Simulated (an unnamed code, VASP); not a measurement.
Si2W: VASP beside the unnamed code

INCAR

```
SYSTEM = Si2W
PREC     = Accurate       ! precision mode
ENCUT    = 520            ! plane-wave cutoff, eV
EDIFF    = 1E-6           ! SCF threshold, eV
ISMEAR   = 0              ! smearing method
SIGMA    = 0.15           ! smearing width, eV
LREAL    = .FALSE.        ! projectors in reciprocal space
LASPH    = .TRUE.         ! aspherical terms in the spheres
NELM     = 60             ! most SCF steps
ALGO     = Normal         ! electronic algorithm
ISIF     = 2              ! what is computed and relaxed
LWAVE    = .FALSE.        ! write WAVECAR
LCHARG   = .FALSE.        ! write CHGCAR
GGA      = CA             ! functional
NBANDS   = 18             ! bands
```

Contents of KPOINTS:

```
Automatic mesh
0
G
  20 20 20
  0 0 0
```

Contents of POSCAR:

```
Si2W
1.0
   -1.4365519832      1.4365519832      4.2045003445
    1.4365519832     -1.4365519832      4.2045003445
    1.4365519832      1.4365519832     -4.2045003445
Si W
2 1
Direct
    0.3346644983      0.3346644983      0.0000000000
    0.6653355017      0.6653355017      0.0000000000
    0.0000000000      0.0000000000      0.0000000000
```

Input for the unnamed code:

```yaml
crystal:
  lattice:
    - [-1.4365519832, 1.4365519832, 4.2045003445]
    - [1.4365519832, -1.4365519832, 4.2045003445]
    - [1.4365519832, 1.4365519832, -4.2045003445]
  atoms:
    - { symbol: Si, position: [0.3346644983, 0.3346644983, 0.0] }
    - { symbol: Si, position: [0.6653355017, 0.6653355017, 0.0] }
    - { symbol: W, position: [0.0, 0.0, 0.0] }
basis:
  ecutwfc: 420
kpoints:
  mp_grid: { grid: [20, 20, 20] }
hamiltonian:
  xc: lda
  pseudopotentials: { kind: paw, paw: { folder: soft_1 } }
scf:
  occupations: { method: gaussian, width: 0.15 }
output:
  forces: true
  stress: true
  eigenvalues: true
  write_density: true
  write_potential: true
  elf: true
  volumetric_format: npy
```

Alike in both runs: task single point; functional LDA; k mesh 20 × 20 × 20; occupations gaussian, width 0.15 eV; no spin polarisation.

```csv
,VASP,unnamed code
version,VASP 6.6.1,unnamed code
potentials or method,"VASP PAW LDA potentials, release 64 (Si, W_sv), cutoff 520 eV","scalar-relativistic, plane waves, PAW"
valence electrons in the cell,22,22
```

The unnamed code gave:

* gap on the k mesh at the Fermi level (eV): none
* rms of the force components (eV/Å): 0.233

Task: Estimate VASP's values.

Result: gap on the k mesh at the Fermi level (eV): none; rms of the force components (eV/Å): 0.254.

LDA's correlation is that of Perdew and Zunger in VASP and of Perdew and Wang (1992) in the unnamed code. Atom by atom the forces differ by 0.021 eV/Å (rms over components). A gap of «none» marks a metal or a gap that the smearing closes.

Spin-orbit coupling is off throughout.

How long it took:

|  | VASP | unnamed code |
| --- | --- | --- |
| wall time | not given | 26 s |
| run on | 1 core | 2 threads |
| processor | Intel Xeon 6975P-C (Granite Rapids) | Arm Neoverse N1 |
| launch command | `mpirun -np 1 vasp_std > vasp.out` | `dft run input.yaml --threads 2 --pin off --max-ram 4096MiB --backend cpu --events-out ev --progress --plain --runs-dir out` |

Each run was timed once on a host shared with other jobs, which can slow it. A run may also have computed things that aren't shown. The unnamed code was a development build.
